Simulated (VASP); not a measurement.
Runs of VASP 6.6.1 on GaN. The structure is that of space group P3m1 (No. 156), or close to it. The cells are those of the table. 

```tsv
cell	gap on the mesh (eV)	pressure (GPa)	largest force (eV/Å)
a = 3.180, b = 3.180, c = 11.332 Å, angles 90.0, 90.0, 60.0°, 8 atoms	none	(b)	2.22
a = 3.180, b = 3.180, c = 11.082 Å, angles 90.0, 90.0, 60.0°, 8 atoms	0.35	(a)	1.90
a = 3.180, b = 3.180, c = 16.332 Å, angles 90.0, 90.0, 60.0°, 8 atoms	none	0.7	2.23
a = 3.180, b = 3.180, c = 10.832 Å, angles 90.0, 90.0, 60.0°, 8 atoms	1.08	-2.1	2.05
a = 3.180, b = 3.180, c = 14.832 Å, angles 90.0, 90.0, 60.0°, 8 atoms	none	0.7	2.18
```

Alike in all rows: task single point; level r2SCAN; potentials or basis VASP PAW PBE potentials, release 64 (Ga_d, N); no spin polarisation; k mesh 10 × 10 × 3; cutoff (eV) 520; smearing gaussian 0.05 eV.

Q: Estimate the missing entries.

A: (a) -2.2; (b) -1.9.

Caveats: the PAW data sets were made with another functional, which shifts forces and pressure a little; semilocal functionals underestimate gaps, so a narrow gap can read as zero (at least some runs).

A k mesh can miss the band edges, and the runs leave out spin-orbit coupling on Ga.

A gap of «none» marks levels without a gap at the run's occupations.

Time and hardware: 5 timed runs behind this (r2SCAN single point; inputs of 8 atoms) took 7.6 to 38 min of wall time each (median 12 min), on one MPI rank of Intel Xeon 8259CL or Intel Xeon Platinum 8488C (Sapphire Rapids). Launch command: `mpirun -np 1 vasp_std > vasp.out`. The hosts were shared, so the times are rough.
